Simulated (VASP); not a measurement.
# Te2Mo in VASP: single point with PBEsol+D3(BJ)

Aim: the single point of Te2Mo with PBEsol+D3(BJ).

All numbers are computed with VASP 6.6.1; they aren't measurements. Logs are shortened: lines on timing, memory, paths and dates and some standing lists are left out, and cuts for length are marked.

**1. The cell of the first run**

The cell holds a sheet with vacuum, 3 atoms: a = 3.444 Å, b = 3.444 Å, c = 31.040 Å, α = 90.00°, β = 90.00°, γ = 120.00°.

**2. Single point, PBEsol+D3(BJ)**

Contents of INCAR:

```
ALGO = Normal
DIPOL = 0.5 0.5 0.284
EDIFF = 1E-6
ENCUT = 400
GGA = PS
GGA_COMPAT = F
IDIPOL = 3
ISIF = 2
ISMEAR = 0
IVDW = 12
LASPH = T
LCHARG = F
LDIPOL = T
LREAL = F
LWAVE = F
NBANDS = 20
NELM = 120
NELMDL = -8
PREC = Accurate
SIGMA = 0.03
```

Contents of KPOINTS:

```
k-points
0
Gamma
  12 12 1
```

Contents of POSCAR:

```
Te2Mo
1.0
    3.4439769802      0.0000000000      0.0000000000
   -1.7219884901      2.9825715549      0.0000000000
    0.0000000000      0.0000000000     31.0400000020
Te Mo
2 1
Direct
    0.6666666667      0.3333333333      0.2253271031
    0.6666666667      0.3333333333      0.3423275361
    0.3333333333      0.6666666667      0.2838273196
```

Potentials or basis: VASP PAW PBE potentials, release 64 (Te, Mo_sv).

Command:

```console
$ cat potpaw_PBE.64/Te/POTCAR potpaw_PBE.64/Mo_sv/POTCAR > POTCAR
$ mpirun -np 1 vasp_std > vasp.out
```

OUTCAR:

```text
EDIFF = 1E-6
   ENCUT = 400
   GGA = PS
   ISIF = 2
   ISMEAR = 0
   IVDW = 12
   LASPH = T
   LREAL = F
   NELM = 120
   NELMDL = -8
   PREC = Accurate
 IVDW          = 12

 ion  position               nearest neighbor table
   1  0.667  0.333  0.225-   3 2.69   3 2.69   3 2.69   2 3.63
   2  0.667  0.333  0.342-   3 2.69   3 2.69   3 2.69   1 3.63
   3  0.333  0.667  0.284-   1 2.69   2 2.69   1 2.69   2 2.69   1 2.69   2 2.69

  LATTYP: Found a hexagonal cell.
 ALAT       =     3.4439769802
 C/A-ratio  =     9.0128360847

  Lattice vectors:

 A1 = (   3.4439769802,   0.0000000000,   0.0000000000)
 A2 = (  -1.7219884901,   2.9825715549,   0.0000000000)
 A3 = (   0.0000000000,   0.0000000000,  31.0400000020)

Analysis of symmetry for initial positions (statically):
=====================================================================
 Subroutine PRICEL returns:
 Original cell was already a primitive cell.

 Routine SETGRP: Setting up the symmetry group for a
 hexagonal supercell.

 Subroutine GETGRP returns: Found 12 space group operations
 (whereof  6 operations were pure point group operations)
 out of a pool of 24 trial point group operations.

The static configuration has the point symmetry C_3v.
 The point group associated with its full space group is D_3h.

Analysis of symmetry for dynamics (positions and initial velocities):
=====================================================================
 Subroutine PRICEL returns:
 Original cell was already a primitive cell.

 Routine SETGRP: Setting up the symmetry group for a
 hexagonal supercell.

 Subroutine GETGRP returns: Found 12 space group operations
 (whereof  6 operations were pure point group operations)
 out of a pool of 24 trial point group operations.

The dynamic configuration has the point symmetry C_3v.
 The point group associated with its full space group is D_3h.

 Subroutine INISYM returns: Found 12 space group operations
 (whereof  6 operations are pure point group operations),
 and found     1 'primitive' translations

----------------------------------------------------------------------------------------

                                     Primitive cell

  volume of cell :     318.8400

  direct lattice vectors                    reciprocal lattice vectors
     3.443976980  0.000000000  0.000000000     0.290361987  0.167640571  0.000000000
    -1.721988490  2.982571555  0.000000000     0.000000000  0.335281143  0.000000000
     0.000000000  0.000000000 31.040000002     0.000000000  0.000000000  0.032216495

  length of vectors
     3.443976980  3.443976980 31.040000002     0.335281143  0.335281143  0.032216495

  position of ions in fractional coordinates (direct lattice)
     0.666666667  0.333333333  0.225327103
     0.666666667  0.333333333  0.342327536
     0.333333333  0.666666667  0.283827320

  ion indices of the primitive-cell ions
   primitive index   ion index
                 1           1
                 2           2
                 3           3

----------------------------------------------------------------------------------------

 KPOINTS: k-points

Automatic generation of k-mesh.
 Grid dimensions read from file:
 generate k-points for:   12   12    1

 Generating k-lattice:

  Cartesian coordinates                     Fractional coordinates (reciprocal lattice)
     0.024196832  0.013970048  0.000000000     0.083333333  0.000000000  0.000000000
     0.000000000  0.027940095  0.000000000     0.000000000  0.083333333  0.000000000
     0.000000000  0.000000000  0.032216495     0.000000000  0.000000000  1.000000000

  Length of vectors
     0.027940095  0.027940095  0.032216495

  Shift w.r.t. Gamma in fractional coordinates (k-lattice)
     0.000000000  0.000000000  0.000000000

 Subroutine IBZKPT returns following result:
 ===========================================

 Found     19 irreducible k-points:

 Following reciprocal coordinates:
            Coordinates               Weight
  0.000000  0.000000  0.000000      1.000000
  0.083333  0.000000  0.000000      6.000000
  0.166667 -0.000000  0.000000      6.000000
  0.250000  0.000000  0.000000      6.000000
  0.333333  0.000000  0.000000      6.000000
  0.416667  0.000000  0.000000      6.000000
[... 11 lines left out ...]
  0.333333  0.250000  0.000000     12.000000
  0.333333  0.333333  0.000000      2.000000
   k-points           NKPTS =     19   k-points in BZ     NKDIM =     19   number of bands    NBANDS=     20
   number of dos      NEDOS =    301   number of ions     NIONS =      3
   total plane-waves  NPLWV = 120960
   dimension x,y,z NGX =    24 NGY =   24 NGZ =  210
   dimension x,y,z NGXF=    48 NGYF=   48 NGZF=  420
   ions per type =               2   1
   NGX,Y,Z   is equivalent  to a cutoff of  11.59, 11.59, 11.25 a.u.
   NGXF,Y,Z  is equivalent  to a cutoff of  23.17, 23.17, 22.49 a.u.
 SYSTEM =  unknown system
   PREC   = accura    normal or accurate (medium, high low for compatibility)
   ISTART =      0    job   : 0-new  1-cont  2-samecut
   ICHARG =      2    charge: 1-file 2-atom 10-const
   ISPIN  =      1    spin polarized calculation?
   LNONCOLLINEAR =      F non collinear calculations
   LSORBIT =      F    spin-orbit coupling
   LASPH  =      T    aspherical Exc in radial PAW
   ENCUT  =  400.0 eV  29.40 Ry    5.42 a.u.   5.62  5.62 50.62*2*pi/ulx,y,z
   NELM   =    120;   NELMIN=  2; NELMDL= -8     # of ELM steps
   EDIFF  = 0.1E-05   stopping-criterion for ELM
   LREAL  =      F    real-space projection
   EDIFFG = 0.1E-04   stopping-criterion for IOM
   NSW    =      0    number of steps for IOM
   IBRION =     -1    ionic relax: 0-MD 1-quasi-New 2-CG
   NFREE  =      0    steps in history (QN), initial steepest desc. (CG)
   ISIF   =      2    stress and relaxation
   ISYM   =      2    0-nonsym 1-usesym 2-fastsym
   POTIM  = 0.5000    time-step for ionic-motion
   TEBEG  =    0.0;   TEEND  =   0.0 temperature during run
   PSTRESS=    0.0 pullay stress
   NELECT =      26.0000    total number of electrons
   NUPDOWN=      -1.0000    fix difference up-down
   EMIN   =  10.00;   EMAX   =-10.00  energy-range for DOS
   EFERMI =   0.00;   METHOD = LEGACY
   ISMEAR =     0;   SIGMA  =   0.03  broadening in eV -4-tet -1-fermi 0-gaus
   EFERMI_NEDOS =   21; number of points for ismear=-14 and -15
   IALGO  =     38    algorithm
   IMIX   =      4    mixing-type and parameters
     AMIX     =   0.40;   BMIX     =  1.00
     AMIX_MAG =   1.60;   BMIX_MAG =  1.00
  volume/ion in A,a.u.               =     106.28       717.21
  Fermi-wavevector in a.u.,A,eV,Ry     =   0.709918  1.341551  6.857117  0.503984
  Thomas-Fermi vector in A             =   1.796628
   LORBIT       =      0    0 simple, 1 ext, 2 COOP (PROOUT), +10 PAW based schemes
   GGA     = PS    functional components
   LHFCALC =     F    Hartree Fock is set to
   AEXX    =    0.0000 exact exchange contribution
   IVDW    =    12    specifies the selected vdW correction
   LEPSILON=     F    determine dielectric tensor
   LRPA    =     F    only Hartree local field effects (RPA)
 non-spin polarized calculation
 Gauss-broadening in eV      SIGMA  =   0.03
  energy-cutoff  :      400.00
  volume of cell :      318.84
 maximum number of plane-waves:      5843
 NGX is ok and might be reduce to    24

 dipolmoment           0.000000      0.000000     -0.000005 electrons x Angstroem

 number of electron      25.9999999 magnetization

 dipolmoment           0.000000      0.000000      0.000001 electrons x Angstroem

 Free energy of the ion-electron system (eV)
  ---------------------------------------------------
  ext. energy  EPLUGINS =         0.00000000
  ---------------------------------------------------
  free energy    TOTEN  =       -19.59830724 eV

  energy without entropy =      -19.59830724  energy(sigma->0) =      -19.59830724

 E-fermi :  -1.5838     XC(G=0):  -2.7923

 val. band max:       -1.8983824538   @ k =   0.3333   0.3333   0.0000
 cond. band min:      -0.6267301635   @ k =   0.2500   0.1667   0.0000
 fundamental gap:      1.2716522903
 Fermi energy:        -1.5838435854

 k-point     1 :       0.0000    0.0000    0.0000
  band No.  band energies     occupation
      1     -62.3864      2.00000
      2     -36.6356      2.00000
      3     -36.4373      2.00000
      4     -36.4373      2.00000
      5     -14.8418      2.00000
      6     -13.8852      2.00000
[... 12 lines left out ...]
     19       2.6224      0.00000
     20       3.0493      0.00000

 k-point     2 :       0.0833    0.0000    0.0000
  band No.  band energies     occupation
      1     -62.3855      2.00000
      2     -36.6331      2.00000
      3     -36.4486      2.00000
      4     -36.4400      2.00000
      5     -14.7352      2.00000
      6     -13.8101      2.00000
[... 12 lines left out ...]
     19       2.7465      0.00000
     20       3.1700      0.00000

 k-point     3 :       0.1667   -0.0000    0.0000
  band No.  band energies     occupation
      1     -62.3831      2.00000
      2     -36.6263      2.00000
      3     -36.4793      2.00000
      4     -36.4470      2.00000
      5     -14.4243      2.00000
      6     -13.5910      2.00000
[... 12 lines left out ...]
     19       3.1065      0.00000
     20       3.5189      0.00000

 k-point     4 :       0.2500    0.0000    0.0000
  band No.  band energies     occupation
      1     -62.3797      2.00000
      2     -36.6169      2.00000
      3     -36.5207      2.00000
      4     -36.4567      2.00000
      5     -13.9392      2.00000
      6     -13.2513      2.00000
[... 314 lines left out ...]
 k-point    18 :       0.3333    0.2500    0.0000
  band No.  band energies     occupation
      1     -62.3718      2.00000
      2     -36.5948      2.00000
      3     -36.5744      2.00000
      4     -36.5233      2.00000
      5     -12.2982      2.00000
      6     -12.1294      2.00000
[... 12 lines left out ...]
     19       4.1709      0.00000
     20       5.2534      0.00000

 k-point    19 :       0.3333    0.3333    0.0000
  band No.  band energies     occupation
      1     -62.3713      2.00000
      2     -36.5936      2.00000
      3     -36.5624      2.00000
      4     -36.5422      2.00000
      5     -12.1794      2.00000
      6     -12.0454      2.00000
[... 12 lines left out ...]
     19       3.3580      0.00000
     20       5.4389      0.00000

------------------------ aborting loop because EDIFF is reached ----------------------------------------

 vacuum level on the upper side and lower side of the slab       (xc-potential included)        -0.008        -0.008

 Edisp (eV)   -1.07952

 E8    (eV) :    -0.7642

  FORCE on cell =-STRESS in cart. coord.  units (eV):
  Direction    XX          YY          ZZ          XY          YZ          ZX
  --------------------------------------------------------------------------------------
  -------------------------------------------------------------------------------------
  Total      -0.02700    -0.02700     0.01163    -0.00000     0.00000    -0.00000
  in kB      -0.13567    -0.13567     0.05846    -0.00000     0.00000    -0.00000
  external pressure =       -0.07 kB  Pullay stress =        0.00 kB

 VOLUME and BASIS-vectors are now :
 -----------------------------------------------------------------------------
  energy-cutoff  :      400.00
  volume of cell :      318.84
      direct lattice vectors                 reciprocal lattice vectors
     3.443976980  0.000000000  0.000000000     0.290361987  0.167640571  0.000000000
    -1.721988490  2.982571555  0.000000000     0.000000000  0.335281143  0.000000000
     0.000000000  0.000000000 31.040000002     0.000000000  0.000000000  0.032216495

 POSITION                                       TOTAL-FORCE (eV/Angst)
 -----------------------------------------------------------------------------------
      1.72199      0.99419      6.99415         0.000000     -0.000000     -0.032251
      1.72199      0.99419     10.62585         0.000000     -0.000000      0.032251
     -0.00000      1.98838      8.81000        -0.000000      0.000000     -0.000000
 -----------------------------------------------------------------------------------
    total drift:                                0.000000     -0.000000     -0.000037

  FREE ENERGIE OF THE ION-ELECTRON SYSTEM (eV)
  ---------------------------------------------------
  free  energy   TOTEN  =       -20.6778276152 eV

  energy  without entropy=      -20.6778276152  energy(sigma->0) =      -20.67782762

 vacuum level on the upper side and lower side of the slab         2.991         2.991
```

Run time: 2.4 min. Hardware: 1 thread of Intel Xeon 8481C, shared host; peak memory 0.38 GiB.

What came out:

- Free energy: -20.6778 eV
- Largest force: 0.032 eV/Å
- Band gap on the k mesh: 1.27 eV (least direct gap 1.32 eV)
- Dispersion energy per atom: -0.360 eV

Forces in eV/Å, atoms in the order of the input:
```
Te   0.000  0.000 -0.032
Te   0.000  0.000  0.032
Mo   0.000  0.000  0.000
```

Caveat: the PAW data sets were made with another functional, which shifts forces and pressure a little; spin-orbit coupling is left out, which moves the levels of the heavy elements.
